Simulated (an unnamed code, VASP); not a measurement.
# Two plane-wave programs on BN

```
B N
1.0
     3.62600    0.00000    0.00000
     0.00000   -3.62600    0.00000
     0.00000    0.00000   -3.62600
B N
4 4
Direct
  0.00000 0.50000 0.50000
  0.50000 0.00000 0.50000
  0.50000 0.50000 0.00000
  0.00000 0.00000 0.00000
  0.75000 0.75000 0.74311
  0.25000 0.25000 0.75000
  0.25000 0.75000 0.25000
  0.75000 0.25000 0.25000
```

Alike in both runs: task single point; functional r2SCAN; k mesh 6 × 6 × 6; occupations gaussian, width 0.05 eV; no spin polarisation.

```csv
,VASP,unnamed code
version,VASP 6.6.1,unnamed code
potentials or method,"VASP PAW PBE potentials, release 64 (B_h, N_h)","scalar-relativistic, plane waves, PAW"
plane-wave cutoff (eV),1460,500
valence electrons in the cell,32,32
```

|  | VASP | unnamed code | unnamed code less VASP |
| --- | --- | --- | --- |
| gap on the k mesh at the Fermi level (eV) | 4.92 | 4.93 | +0.005 |
| least direct gap on the mesh (eV) | 4.92 | 4.93 | +0.005 |
| pressure (GPa) | -5.6 | -5.1 | +0.47 |
| rms of the force components (eV/Å) | 0.201 | 0.200 | -0.0001 |

VASP's potentials were made for PBE, not for r2SCAN. Atom by atom the forces differ by 0.000 eV/Å (rms over components).

Time and hardware:

|  | VASP | unnamed code |
| --- | --- | --- |
| wall time | not given | 3.3 s |
| run on | 1 core | 2 threads |
| processor | Intel Xeon Platinum 8488C (Sapphire Rapids) | Intel Xeon 6975P-C (Granite Rapids) |
| launch command | `mpirun -np 1 vasp_std > vasp.out` | `dft run input.yaml --threads 2 --pin off --max-ram 5120MiB --backend cpu --events-out ev --progress --plain --runs-dir out` |

Each time is that of a single run on a shared host, so it is rough. A time includes anything else that the run computed. The unnamed code was a development build. These times show the scale of the cost.
